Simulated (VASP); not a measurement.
# MnPt2 (P-3m1) in VASP: settings compared

The runs below take MnPt2 through single point, relaxation of cell and atoms, with RPBE+D3(BJ), LDA, PBEsol.

Everything below comes from runs of VASP 6.6.1. Logs are shortened: lines on timing, memory, paths and dates and some standing lists are left out, and cuts for length are marked.

**1. The cell of the first run**

The structure is trigonal, space group P-3m1 (No. 164). The conventional cell has a = 2.648 Å, b = 2.648 Å, c = 6.371 Å, α = 90.00°, β = 90.00°, γ = 120.00°. Pt (site symmetry 3m) has 3 Mn at 2.55 Å and 9 Pt at 2.65 to 2.74 Å within 3.4 Å. Mn (site symmetry -3m) has 6 Pt at 2.55 Å and 6 Mn at 2.65 Å within 3.4 Å.

**2. Single point, RPBE+D3(BJ), collinear spin, ferromagnetic start**

File INCAR:

```
SYSTEM = MnPt2
ALGO = Normal
EDIFF = 1E-6
ENCUT = 680
GGA = RP
GGA_COMPAT = .False.
ISIF = 2
ISMEAR = -1
ISPIN = 2
IVDW = 12
LASPH = .True.
LCHARG = .True.
LELF = .True.
LMAXMIX = 4
LORBIT = 11
LREAL = .False.
LVHAR = .True.
LWAVE = .False.
MAGMOM = 0 0 4
NBANDS = 36
NELM = 200
PREC = Accurate
SIGMA = 0.05
```

File KPOINTS:

```
k-points
0
Gamma
  11 11 4
  0 0 0
```

File POSCAR:

```
MnPt2
1.0
    2.6475294908      0.0000000000      0.0000000000
   -1.3237647454      2.2928277963      0.0000000000
    0.0000000000      0.0000000000      6.3705895229
Pt Mn
2 1
Direct
    0.6666666667      0.3333333333      0.3213655904
    0.3333333333      0.6666666667      0.6786344096
    0.0000000000      0.0000000000      0.0000000000
```

Potentials or basis: VASP PAW PBE potentials, release 64 (Pt_sv_GW, Mn_sv).

On the command line:

```
> cat potpaw_PBE.64/Pt_sv_GW/POTCAR potpaw_PBE.64/Mn_sv/POTCAR > POTCAR
> mpirun -np 1 vasp_std > vasp.out
```

OUTCAR:

```text
SYSTEM = MnPt2
   EDIFF = 1E-6
   ENCUT = 680
   GGA = RP
   ISIF = 2
   ISMEAR = -1
   ISPIN = 2
   IVDW = 12
   LASPH = .True.
   LORBIT = 11
   LREAL = .False.
   NELM = 200
   PREC = Accurate
 IVDW          = 12

 ion  position               nearest neighbor table
   1  0.667  0.333  0.321-   3 2.55   3 2.55   3 2.55   2 2.74   2 2.74   2 2.74
   2  0.333  0.667  0.679-   3 2.55   3 2.55   3 2.55   1 2.74   1 2.74   1 2.74
   3  0.000  0.000  0.000-   1 2.55   2 2.55   2 2.55   1 2.55   1 2.55   2 2.55

  LATTYP: Found a hexagonal cell.
 ALAT       =     2.6475294908
 C/A-ratio  =     2.4062393054

  Lattice vectors:

 A1 = (   2.6475294908,   0.0000000000,   0.0000000000)
 A2 = (  -1.3237647454,   2.2928277963,   0.0000000000)
 A3 = (   0.0000000000,   0.0000000000,   6.3705895229)

Analysis of symmetry for initial positions (statically):
=====================================================================
 Subroutine PRICEL returns:
 Original cell was already a primitive cell.

 Routine SETGRP: Setting up the symmetry group for a
 hexagonal supercell.

 Subroutine GETGRP returns: Found 12 space group operations
 (whereof 12 operations were pure point group operations)
 out of a pool of 24 trial point group operations.

The static configuration has the point symmetry D_3d.

Analysis of symmetry for dynamics (positions and initial velocities):
=====================================================================
 Subroutine PRICEL returns:
 Original cell was already a primitive cell.

 Routine SETGRP: Setting up the symmetry group for a
 hexagonal supercell.

 Subroutine GETGRP returns: Found 12 space group operations
 (whereof 12 operations were pure point group operations)
 out of a pool of 24 trial point group operations.

The dynamic configuration has the point symmetry D_3d.

Analysis of structural, dynamic, and magnetic symmetry:
=====================================================================
 Subroutine PRICEL returns:
 Original cell was already a primitive cell.

 Routine SETGRP: Setting up the symmetry group for a
 hexagonal supercell.

 Subroutine GETGRP returns: Found 12 space group operations
 (whereof 12 operations were pure point group operations)
 out of a pool of 24 trial point group operations.

The overall configuration has the point symmetry D_3d.

 Subroutine INISYM returns: Found 12 space group operations
 (whereof 12 operations are pure point group operations),
 and found     1 'primitive' translations

----------------------------------------------------------------------------------------

                                     Primitive cell

  volume of cell :      38.6716

  direct lattice vectors                    reciprocal lattice vectors
     2.647529491  0.000000000  0.000000000     0.377710618  0.218071327  0.000000000
    -1.323764745  2.292827796  0.000000000     0.000000000  0.436142654  0.000000000
     0.000000000  0.000000000  6.370589523     0.000000000  0.000000000  0.156971344

  length of vectors
     2.647529491  2.647529491  6.370589523     0.436142654  0.436142654  0.156971344

  position of ions in fractional coordinates (direct lattice)
     0.666666667  0.333333333  0.321365590
     0.333333333  0.666666667  0.678634410
     0.000000000  0.000000000  0.000000000

  ion indices of the primitive-cell ions
   primitive index   ion index
                 1           1
                 2           2
                 3           3

----------------------------------------------------------------------------------------

 KPOINTS: k-points

Automatic generation of k-mesh.
 Grid dimensions read from file:
 generate k-points for:   11   11    4

 Generating k-lattice:

  Cartesian coordinates                     Fractional coordinates (reciprocal lattice)
     0.034337329  0.019824666  0.000000000     0.090909091  0.000000000  0.000000000
     0.000000000  0.039649332  0.000000000     0.000000000  0.090909091  0.000000000
     0.000000000  0.000000000  0.039242836     0.000000000  0.000000000  0.250000000

  Length of vectors
     0.039649332  0.039649332  0.039242836

  Shift w.r.t. Gamma in fractional coordinates (k-lattice)
     0.000000000  0.000000000  0.000000000

 Subroutine IBZKPT returns following result:
 ===========================================

 Found     58 irreducible k-points:

 Following reciprocal coordinates:
            Coordinates               Weight
  0.000000  0.000000  0.000000      1.000000
  0.090909 -0.000000  0.000000      6.000000
  0.181818  0.000000  0.000000      6.000000
  0.272727  0.000000  0.000000      6.000000
  0.363636  0.000000  0.000000      6.000000
  0.454545  0.000000  0.000000      6.000000
[... 16 lines left out ...]
  0.000000  0.272727  0.250000      6.000000
  0.363636  0.000000  0.250000      6.000000
 [... further k-points ...]
   k-points           NKPTS =     58   k-points in BZ     NKDIM =     58   number of bands    NBANDS=     36
   number of dos      NEDOS =    301   number of ions     NIONS =      3
   total plane-waves  NPLWV =  31104
   dimension x,y,z NGX =    24 NGY =   24 NGZ =   54
   dimension x,y,z NGXF=    48 NGYF=   48 NGZF=  108
   ions per type =               2   1
   NGX,Y,Z   is equivalent  to a cutoff of  15.07, 15.07, 14.09 a.u.
   NGXF,Y,Z  is equivalent  to a cutoff of  30.14, 30.14, 28.18 a.u.
 SYSTEM =  MnPt2
   PREC   = accura    normal or accurate (medium, high low for compatibility)
   ISTART =      0    job   : 0-new  1-cont  2-samecut
   ICHARG =      2    charge: 1-file 2-atom 10-const
   ISPIN  =      2    spin polarized calculation?
   LNONCOLLINEAR =      F non collinear calculations
   LSORBIT =      F    spin-orbit coupling
   LASPH  =      T    aspherical Exc in radial PAW
   ENCUT  =  680.0 eV  49.98 Ry    7.07 a.u.   5.63  5.63 13.55*2*pi/ulx,y,z
   NELM   =    200;   NELMIN=  2; NELMDL= -5     # of ELM steps
   EDIFF  = 0.1E-05   stopping-criterion for ELM
   LREAL  =      F    real-space projection
[... 7 lines left out ...]
   TEBEG  =    0.0;   TEEND  =   0.0 temperature during run
   PSTRESS=    0.0 pullay stress
   NELECT =      51.0000    total number of electrons
   NUPDOWN=      -1.0000    fix difference up-down
   EMIN   =  10.00;   EMAX   =-10.00  energy-range for DOS
   EFERMI =   0.00;   METHOD = LEGACY
   ISMEAR =    -1;   SIGMA  =   0.05  broadening in eV -4-tet -1-fermi 0-gaus
   EFERMI_NEDOS =   21; number of points for ismear=-14 and -15
   IALGO  =     38    algorithm
   IMIX   =      4    mixing-type and parameters
     AMIX     =   0.40;   BMIX     =  1.00
     AMIX_MAG =   1.60;   BMIX_MAG =  1.00
  volume/ion in A,a.u.               =      12.89        86.99
  Fermi-wavevector in a.u.,A,eV,Ry     =   1.795289  3.392603 43.852408  3.223061
  Thomas-Fermi vector in A             =   2.857071
   LORBIT       =     11    0 simple, 1 ext, 2 COOP (PROOUT), +10 PAW based schemes
   GGA     = RP    functional components
   LHFCALC =     F    Hartree Fock is set to
   AEXX    =    0.0000 exact exchange contribution
   IVDW    =    12    specifies the selected vdW correction
   LEPSILON=     F    determine dielectric tensor
   LRPA    =     F    only Hartree local field effects (RPA)
 spin polarized calculation
  energy-cutoff  :      680.00
  volume of cell :       38.67
 maximum number of plane-waves:      1587
 NGX is ok and might be reduce to    24

 number of electron      50.9999996 magnetization       0.0918059

 number of electron      50.9999996 magnetization      -0.0261886

 Free energy of the ion-electron system (eV)
  ---------------------------------------------------
  ext. energy  EPLUGINS =         0.00000000
  ---------------------------------------------------
  free energy    TOTEN  =       -18.89092578 eV

  energy without entropy =      -18.85808831  energy(sigma->0) =      -18.87450705

 E-fermi :  13.1547     XC(G=0): -14.3844

 val. band max:       13.1534916925   @ k =   0.3636   0.2727   0.0000
 cond. band min:      13.1562038152   @ k =   0.3636   0.1818   0.0000
 fundamental gap:      0.0027121228
 Fermi energy:        13.1547134780

 spin component 1

 k-point     1 :       0.0000    0.0000    0.0000
  band No.  band energies     occupation
      1     -86.2546      1.00000
      2     -86.2349      1.00000
      3     -66.3795      1.00000
      4     -40.5836      1.00000
      5     -40.3148      1.00000
      6     -40.1269      1.00000
[... 28 lines left out ...]
     35      31.5382      0.00000
     36      34.0800      0.00000
[... 866 lines left out ...]
      6     -40.4258      1.00000
[... 28 lines left out ...]
     35      27.8200      0.00000
     36      28.0781      0.00000

 [... further k-points ...]

 spin component 2

 k-point     1 :       0.0000    0.0000    0.0000
  band No.  band energies     occupation
      1     -86.2550      1.00000
      2     -86.2353      1.00000
      3     -66.4067      1.00000
      4     -40.5839      1.00000
      5     -40.3151      1.00000
      6     -40.1275      1.00000
[... 28 lines left out ...]
     35      31.5385      0.00000
     36      34.0773      0.00000
[... 866 lines left out ...]
      6     -40.4261      1.00000
[... 28 lines left out ...]
     35      27.8148      0.00000
     36      28.0759      0.00000

 [... further k-points ...]

------------------------ aborting loop because EDIFF is reached ----------------------------------------

 Edisp (eV)  -11.26519

 E8    (eV) :    -7.6145

  FORCE on cell =-STRESS in cart. coord.  units (eV):
  Direction    XX          YY          ZZ          XY          YZ          ZX
  --------------------------------------------------------------------------------------
  -------------------------------------------------------------------------------------
  Total      -3.13911    -3.13911    -2.93210     0.00000     0.00000     0.00000
  in kB    -130.05441  -130.05441  -121.47796     0.00000     0.00000     0.00000
  external pressure =     -127.20 kB  Pullay stress =        0.00 kB

 VOLUME and BASIS-vectors are now :
 -----------------------------------------------------------------------------
  energy-cutoff  :      680.00
  volume of cell :       38.67
      direct lattice vectors                 reciprocal lattice vectors
     2.647529491  0.000000000  0.000000000     0.377710618  0.218071327  0.000000000
    -1.323764745  2.292827796  0.000000000     0.000000000  0.436142654  0.000000000
     0.000000000  0.000000000  6.370589523     0.000000000  0.000000000  0.156971344

 POSITION                                       TOTAL-FORCE (eV/Angst)
 -----------------------------------------------------------------------------------
      1.32376      0.76428      2.04729         0.000000     -0.000000     -0.435908
     -0.00000      1.52855      4.32330        -0.000000      0.000000      0.435908
      0.00000      0.00000      0.00000        -0.000000      0.000000      0.000000
 -----------------------------------------------------------------------------------
    total drift:                                0.000000     -0.000000     -0.000000

  FREE ENERGIE OF THE ION-ELECTRON SYSTEM (eV)
  ---------------------------------------------------
  free  energy   TOTEN  =       -30.1561167912 eV

  energy  without entropy=      -30.1232793156  energy(sigma->0) =      -30.13969805

 total charge

# of ion       s       p       d       f       tot
--------------------------------------------------
    1        4.356   6.127   7.479   0.033  17.995
    2        4.356   6.127   7.479   0.033  17.995
    3        2.207   6.066   4.685   0.000  12.958
--------------------------------------------------
tot         10.918  18.320  19.644   0.066  48.948

 magnetization (x)

# of ion       s       p       d       f       tot
--------------------------------------------------
    1        0.000   0.000  -0.001  -0.000  -0.000
    2        0.000   0.000  -0.001  -0.000  -0.000
    3       -0.000  -0.000  -0.024   0.000  -0.024
--------------------------------------------------
tot          0.001  -0.000  -0.025  -0.000  -0.025
```

It took 14 min on 1 thread of Intel Xeon Platinum 8259CL at 2.50GHz (Skylake/Cascade Lake), shared host; peak memory 0.35 GiB.

What came out:

* Free energy: -30.1561 eV
* Pressure: -12.7 GPa
* Largest force: 0.436 eV/Å
* Net moment: -0.03 μB per cell
* Site moments: Pt -0.00; Mn -0.02 μB
* Valence electrons inside the program's atomic spheres: Pt 18.00; Mn 12.96
* Dispersion energy per atom: -3.755 eV

Forces on the atoms (eV/Å):
```
Pt   0.000  0.000 -0.436
Pt   0.000  0.000  0.436
Mn   0.000  0.000  0.000
```

Levels at points of the mesh, in eV from the Fermi level:
Spin up:
```
           k point  band 24  band 25  band 26  band 27  band 28  band 29
(0.00, 0.00, 0.00)    -1.62    -1.27    -1.27    -0.52    -0.52     0.41
(0.00, 0.00, 0.50)    -2.14    -2.05    -0.50    -0.48    -0.48     0.77
```
Spin down:
| k point | band 23 | band 24 | band 25 | band 26 | band 27 | band 28 | band 29 | band 30 |
| --- | --- | --- | --- | --- | --- | --- | --- | --- |
| (0.00, 0.00, 0.00) | -2.65 | -1.63 | -1.27 | -1.27 | -0.54 | -0.54 | 0.38 | 0.38 |
| (0.00, 0.00, 0.50) | -2.14 | -2.14 | -2.06 | -0.50 | -0.50 | -0.50 | 0.74 | 0.74 |

Caveat: the cell stands under tension; the dispersion term is far too large for a dense solid, which distorts pressure and volume; the moments typed at the start vanished in this run; the PAW data sets were made with another functional, which shifts forces and pressure a little; spin-orbit coupling is left out, which moves the levels of the heavy elements.

**3. Single point, LDA, collinear spin, ferromagnetic start (15.72 Å³/atom)**

This run uses another cell than the first one, of 15.72 Å³/atom.

File INCAR:

```
SYSTEM = MnPt2
  ALGO = Fast
  EDIFF = 1E-6
  ENCUT = 520
  GGA = CA
  ISIF = 2
  ISMEAR = -1
  ISPIN = 2
  LASPH = .TRUE.
  LCHARG = .FALSE.
  LMAXMIX = 4
  LORBIT = 11
  LREAL = .FALSE.
  LWAVE = .FALSE.
  MAGMOM = 0 0 4
  NBANDS = 28
  NELM = 150
  PREC = Accurate
  SIGMA = 0.05
```

File KPOINTS:

```
k-points
0
G
  11 11 4
  0 0 0
```

File POSCAR:

```
MnPt2
1.0
    2.8773348343      0.0000000000      0.0000000000
   -1.4386674171      2.4918450617      0.0000000000
    0.0000000000      0.0000000000      6.5757668767
Pt Mn
2 1
Direct
    0.6666666667      0.3333333333      0.3162060000
    0.3333333333      0.6666666667      0.6837940000
    0.0000000000      0.0000000000      0.0000000000
```

Potentials or basis: VASP PAW LDA potentials, release 64 (Pt, Mn_pv).

On the command line:

```
> cat potpaw_LDA.64/Pt/POTCAR potpaw_LDA.64/Mn_pv/POTCAR > POTCAR
> mpirun -np 1 vasp_std > vasp.out
```

Wall time 68 s (1 thread of Intel Xeon 6975P-C (Granite Rapids), shared host); peak memory 0.24 GiB.

It converged, with:

* Free energy: -24.8553 eV
* Pressure: -18.6 GPa
* Largest force: 0.132 eV/Å
* Net moment: 4.28 μB per cell
* Site moments: Pt +0.26; Mn +3.57 μB
* Valence electrons inside the program's atomic spheres: Pt 9.18; Mn 11.55

Forces on the atoms (eV/Å):
```
Pt   0.000  0.000 -0.132
Pt   0.000  0.000  0.132
Mn   0.000  0.000  0.000
```

Stress tensor (GPa, compression positive):
```
-19.41   0.00   0.00
  0.00 -19.41   0.00
  0.00   0.00 -17.08
```

Levels at points of the mesh, in eV from the Fermi level:
Spin up:
```
           k point  band 17  band 18  band 19  band 20  band 21  band 22
(0.00, 0.00, 0.00)    -1.36    -1.03    -1.03    -0.67    -0.67     9.97
(0.00, 0.00, 0.50)    -1.50    -1.50    -0.04    -0.04     0.33     6.01
```
Spin down:
| k point | band 11 | band 12 | band 13 | band 14 | band 15 | band 16 | band 17 | band 18 | band 19 | band 20 |
| --- | --- | --- | --- | --- | --- | --- | --- | --- | --- | --- |
| (0.00, 0.00, 0.00) | -2.68 | -2.23 | -1.82 | -1.82 | -0.88 | -0.88 | 0.52 | 1.14 | 1.14 | 1.96 |
| (0.00, 0.00, 0.50) | -2.98 | -1.53 | -1.53 | -1.39 | -1.39 | 0.11 | 0.65 | 1.17 | 1.17 | 2.14 |

Caveat: the cell stands under tension; spin-orbit coupling is left out, which moves the levels of the heavy elements.

[end of part 1 of 2]
